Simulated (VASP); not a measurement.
Here is a VASP 6.6.1 calculation.

Contents of INCAR:

```
SYSTEM = CsI
PREC = Accurate
ENCUT = 500
EDIFF = 1E-6
ISMEAR = 0
SIGMA = 0.1
LREAL = .False.
LASPH = .True.
NELM = 120
ALGO = Normal
ISIF = 2
LWAVE = .False.
LCHARG = .False.
GGA = PE
NBANDS = 42
GGA_COMPAT = .False.
```

Contents of KPOINTS:

```
regular mesh
0
Gamma
  4 4 1
  0 0 0
```

Contents of POSCAR:

```
CsI
1.0
    5.4713660000      0.0000000000      0.0000000000
    0.0000000000      5.3312100000      0.0000000000
    0.0000000000      0.0000000000     16.4694170000
Cs I
4 4
Direct
    0.0387020000      0.2500000000      0.8755740000
    0.5387020000      0.2500000000      0.6244260000
    0.9612980000      0.7500000000      0.1244260000
    0.4612980000      0.7500000000      0.3755740000
    0.9625530000      0.2500000000      0.3753210000
    0.4625530000      0.2500000000      0.1246790000
    0.0374470000      0.7500000000      0.6246790000
    0.5374470000      0.7500000000      0.8753210000
```

Potentials or basis: VASP PAW PBE potentials, release 64 (Cs_sv, I).

The run is started by

```console
$ cat potpaw_PBE.64/Cs_sv/POTCAR potpaw_PBE.64/I/POTCAR > POTCAR
$ mpirun -np 1 vasp_std > vasp.out
```

(1) What does it give for the largest force?

(2) Predict the band gap on the k mesh.

Answers

(1) 0.043 eV/Å.

(2) 3.13 eV.

Caveat: spin-orbit coupling is left out, which moves the levels of the heavy elements.

Time and hardware: the PBE single point behind this (8 atoms in its input) took 2.4 min (wall time) on one MPI rank of AMD EPYC 7R43 (Zen 3). The host was shared with other jobs.
